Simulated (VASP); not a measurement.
# ZnSe (P1) in VASP: notebook, part 2 of 2

VASP 6.6.1. Earlier steps stand in the parts before.

## (3) Single point, PBEsol

Contents of INCAR:

```
SYSTEM = ZnSe
PREC     = Accurate       ! precision mode
ENCUT    = 520            ! plane-wave cutoff, eV
EDIFF    = 1E-6           ! SCF threshold, eV
ISMEAR   = -1             ! smearing method
SIGMA    = 0.146          ! smearing width, eV
LREAL    = Auto         
LASPH    = .True.         ! aspherical terms in the spheres
NELM     = 100            ! most SCF steps
ALGO     = Normal         ! electronic algorithm
ISIF     = 2              ! what is computed and relaxed
LWAVE    = .False.        ! write WAVECAR
LCHARG   = .True.         ! write CHGCAR
GGA      = PS             ! functional
LELF     = .True.         ! ELF
LVHAR    = .True.       
NBANDS   = 86             ! bands
```

Contents of KPOINTS:

```
Automatic mesh
0
Gamma
  2 2 2
  0 0 0
```

Contents of POSCAR:

```
ZnSe
1.0
    0.0000000000      5.6648493576      5.6648493576
    5.6648493576      0.0000000000      5.6648493576
    5.6648493576      5.6648493576      0.0000000000
Zn Se
8 8
Direct
    0.0117600656      0.0080367539      0.0037326677
   -0.0104713288      0.0036210142      0.5102447245
   -0.0036493468      0.4984257871     -0.0035390173
   -0.0198607223      0.4849975395      0.5046921497
    0.5119763681      0.0056190373     -0.0053270613
    0.4822525415      0.0242527191      0.4738106577
    0.4917887174      0.4857363058     -0.0005708890
    0.5011033517      0.5011005273      0.5067635199
    0.1205812294      0.1120198367      0.1201351452
    0.1214643950      0.1275794738      0.6296383672
    0.1446086998      0.6293442729      0.1252743816
    0.1200760968      0.6260886700      0.6229420726
    0.6315581888      0.1261196821      0.1298221636
    0.6153516678      0.1235774256      0.6380922549
    0.6106697251      0.6303666302      0.1304566023
    0.6407753800      0.6367284940      0.6037376785
```

Potentials or basis: VASP PAW PBE potentials, release 64 (Zn, Se).

The run is started by

```sh
$ cat potpaw_PBE.64/Zn/POTCAR potpaw_PBE.64/Se/POTCAR > POTCAR
$ mpirun -np 1 vasp_std > vasp.out
```

OUTCAR:

```text
SYSTEM = ZnSe
   PREC = Accurate
   ENCUT = 520
   EDIFF = 1E-6
   ISMEAR = -1
   LREAL = Auto
   LASPH = .True.
   NELM = 100
   ISIF = 2
   GGA = PS

 ion  position               nearest neighbor table
   1  0.012  0.008  0.004-   9 2.15  10 2.45  11 2.48  13 2.49
   2  0.990  0.004  0.510-  14 2.45  10 2.46  12 2.47   9 2.56
   3  0.996  0.498  0.996-  12 2.44  15 2.52   9 2.53  11 2.67
   4  0.980  0.485  0.505-  16 2.24  10 2.35  11 2.51  12 2.61
   5  0.512  0.006  0.995-  14 2.34  13 2.46  15 2.46   9 2.57
   6  0.482  0.024  0.474-  13 2.26  10 2.37  16 2.55  14 2.61
[... 8 lines left out ...]
  15  0.611  0.630  0.130-   5 2.46   8 2.46   3 2.52   7 2.58
  16  0.641  0.637  0.604-   4 2.24   8 2.44   6 2.55   7 2.60

  LATTYP: Found a face centered cubic cell.
 ALAT       =    11.3296987152

  Lattice vectors:

 A1 = (   0.0000000000,   5.6648493576,   5.6648493576)
 A2 = (   5.6648493576,   0.0000000000,   5.6648493576)
 A3 = (   5.6648493576,   5.6648493576,   0.0000000000)

Analysis of symmetry for initial positions (statically):
=====================================================================
 Subroutine PRICEL returns:
 Original cell was already a primitive cell.

 Routine SETGRP: Setting up the symmetry group for a
 face centered cubic supercell.

 Subroutine GETGRP returns: Found  1 space group operations
 (whereof  1 operations were pure point group operations)
 out of a pool of 48 trial point group operations.

The static configuration has the point symmetry C_1 .

Analysis of symmetry for dynamics (positions and initial velocities):
=====================================================================
 Subroutine PRICEL returns:
 Original cell was already a primitive cell.

 Routine SETGRP: Setting up the symmetry group for a
 face centered cubic supercell.

 Subroutine GETGRP returns: Found  1 space group operations
 (whereof  1 operations were pure point group operations)
 out of a pool of 48 trial point group operations.

[... 136 lines left out ...]
   GGA     = PS    functional components
   LHFCALC =     F    Hartree Fock is set to
   AEXX    =    0.0000 exact exchange contribution
   IVDW    =     0    specifies the selected vdW correction
   LEPSILON=     F    determine dielectric tensor
   LRPA    =     F    only Hartree local field effects (RPA)
 non-spin polarized calculation
  energy-cutoff  :      520.00
  volume of cell :      363.58
 maximum number of plane-waves:      9841
 NGX is ok and might be reduce to    60
   NGX = 29   NGY = 29   NGZ = 29

 number of electron     144.0000006 magnetization

 Free energy of the ion-electron system (eV)
  ---------------------------------------------------
  ext. energy  EPLUGINS =         0.00000000
  ---------------------------------------------------
  free energy    TOTEN  =       -52.35645097 eV

  energy without entropy =      -52.33896471  energy(sigma->0) =      -52.34770784

 E-fermi :   2.2327     XC(G=0):  -9.5188

 val. band max:        1.6327713232   @ k =   0.0000   0.0000   0.0000
 cond. band min:       2.6713806450   @ k =   0.0000   0.0000   0.0000
 fundamental gap:      1.0386093218
 Fermi energy:         2.2326524409

 k-point     1 :       0.0000    0.0000    0.0000
  band No.  band energies     occupation
      1     -11.9477      2.00000
      2     -11.3387      2.00000
      3     -11.1158      2.00000
      4     -11.0858      2.00000
      5     -10.9033      2.00000
      6     -10.7020      2.00000
[... 685 lines left out ...]
     83       6.9811      0.00000
     84       7.0999      0.00000
 [bands above 84 left out]

------------------------ aborting loop because EDIFF is reached ----------------------------------------

  FORCE on cell =-STRESS in cart. coord.  units (eV):
  Direction    XX          YY          ZZ          XY          YZ          ZX
  --------------------------------------------------------------------------------------
  -------------------------------------------------------------------------------------
  Total        2.7190345      2.2781771      1.4443072     -0.2260633      1.2446085     -1.0677225
  in kB       11.9820249     10.0392894      6.3646581     -0.9961976      5.4846417     -4.7051545
  external PRESSURE =       9.4619908 kB  Pullay stress =       0.0000000 kB

 VOLUME and BASIS-vectors are now :
 -----------------------------------------------------------------------------
  energy-cutoff  :      520.00
  volume of cell :      363.58
      direct lattice vectors                 reciprocal lattice vectors
     0.000000000  5.664849358  5.664849358    -0.088263600  0.088263600  0.088263600
     5.664849358  0.000000000  5.664849358     0.088263600 -0.088263600  0.088263600
     5.664849358  5.664849358  0.000000000     0.088263600  0.088263600 -0.088263600

 POSITION                                       TOTAL-FORCE (eV/Angst)
 -----------------------------------------------------------------------------------
      0.06667      0.08776      0.11215        -1.538404     -1.233877     -1.535888
      2.91097      8.49599      5.62604        -0.402622     -0.113220     -0.145927
      8.46831     11.28898      8.46768         0.306904      0.074054      0.036781
      5.60644      8.41135      8.29978        -0.418522      0.667082      1.605383
      5.66650      8.53494      2.93210         0.222914      0.192274     -0.766805
      2.82145      5.41595      2.86928         0.618049      1.367772     -0.455698
[... 8 lines left out ...]
      4.30995      4.19837      7.03028        -0.466681      0.310063      0.236111
      7.02705      7.04998      7.23687         1.356803     -0.804217     -1.267524
 -----------------------------------------------------------------------------------
    total drift:                               -0.011341      0.003734     -0.018043

  FREE ENERGIE OF THE ION-ELECTRON SYSTEM (eV)
  ---------------------------------------------------
  free  energy   TOTEN  =       -52.3564509708 eV

  energy  without entropy=      -52.3389647060  energy(sigma->0) =      -52.34770784
```

It took 5.2 min on 1 thread of Intel Xeon Platinum 8488C (Sapphire Rapids), shared host; peak memory 0.56 GiB.

What came out:

```yaml
Free_energy: -52.3565 eV
Pressure: 0.9 GPa
Largest_force: 3.586 eV/Å
Band_gap_on_the_k_mesh: 1.04 eV
```

Forces in eV/Å, atoms in the order of the input:
```
Zn  -1.538 -1.234 -1.536
Zn  -0.403 -0.113 -0.146
Zn   0.307  0.074  0.037
Zn  -0.419  0.667  1.605
Zn   0.223  0.192 -0.767
Zn   0.618  1.368 -0.456
Zn  -0.109  0.210  1.319
Zn  -0.022 -0.248 -0.106
Se   2.259  1.918  2.019
Se  -0.341 -0.067 -0.495
Se   0.148 -1.114 -1.332
Se  -0.033  0.114 -0.041
Se  -1.089 -0.605  0.470
Se  -0.492 -0.667  0.460
Se  -0.467  0.310  0.236
Se   1.357 -0.804 -1.268
```

Stress tensor (GPa, compression positive):
```
 1.20 -0.10 -0.47
-0.10  1.00  0.55
-0.47  0.55  0.64
```

Levels at points of the mesh, in eV from the valence-band top:
| k point | band 70 | band 71 | band 72 | band 73 | band 74 | band 75 |
| --- | --- | --- | --- | --- | --- | --- |
| (0.00, 0.00, 0.00) | -0.10 | -0.07 | 0.00 | 1.04 | 2.21 | 2.27 |
| (0.50, 0.00, 0.00) | -0.51 | -0.48 | -0.44 | 2.52 | 2.55 | 3.27 |
| (0.00, 0.50, 0.00) | -0.64 | -0.48 | -0.22 | 2.30 | 2.72 | 3.17 |
| (0.00, 0.00, 0.50) | -0.51 | -0.47 | -0.42 | 2.51 | 2.52 | 3.19 |
| (0.50, 0.50, 0.50) | -0.59 | -0.44 | -0.34 | 2.24 | 2.72 | 3.16 |
| (0.50, 0.50, 0.00) | -0.88 | -0.77 | -0.75 | 3.46 | 3.50 | 3.55 |
| (0.00, 0.50, 0.50) | -0.96 | -0.85 | -0.74 | 3.46 | 3.50 | 3.69 |
| (0.50, 0.00, 0.50) | -0.94 | -0.83 | -0.79 | 3.35 | 3.61 | 3.68 |

Caveat: the k points lie up to 0.48 Å⁻¹ apart; the atoms stand as in a frame of molecular dynamics; the PAW data sets were made with another functional, which shifts forces and pressure a little.
